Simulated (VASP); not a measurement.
In, 1 atom in the cell. The structure is tetragonal, space group I4/mmm (No. 139). The conventional cell has a = 3.259 Å, b = 3.259 Å, c = 4.986 Å, α = 90.00°, β = 90.00°, γ = 90.00°. Within 4.3 Å of In (site symmetry 4/mmm) lie 12 In at 3.26 to 3.40 Å. 

| Item | Value |
| --- | --- |
| Program | VASP 6.6.1 |
| Task | single point |
| Functional | PBE |
| Dispersion | D3(BJ) |
| Potentials or basis | VASP PAW PBE potentials, release 64 (In_d) |
| Cutoff | 500 eV |
| k mesh | 8 × 8 × 8 |
| Occupations | gaussian, width 0.1 eV |
| Spin | no spin polarisation |
| Dipole correction | no |
| Further INCAR settings | ALGO = Normal; EDIFF = 1e-06; NBANDS = 12 |

Potentials or basis: VASP PAW PBE potentials, release 64 (In_d).

Command:

```console
$ cat potpaw_PBE.64/In_d/POTCAR > POTCAR
$ mpirun -np 1 vasp_std > vasp.out
```

Hardware: 1 thread of Intel(R) Xeon(R) Processor (Emerald Rapids), on a shared host.

Q: Estimate the wall time of this run.

A: Run time: 14 s on 1 thread of Intel(R) Xeon(R) Processor (Emerald Rapids), with other jobs on the host, peak memory 0.17 GiB. Counts: scf iterations 10, k points 59.
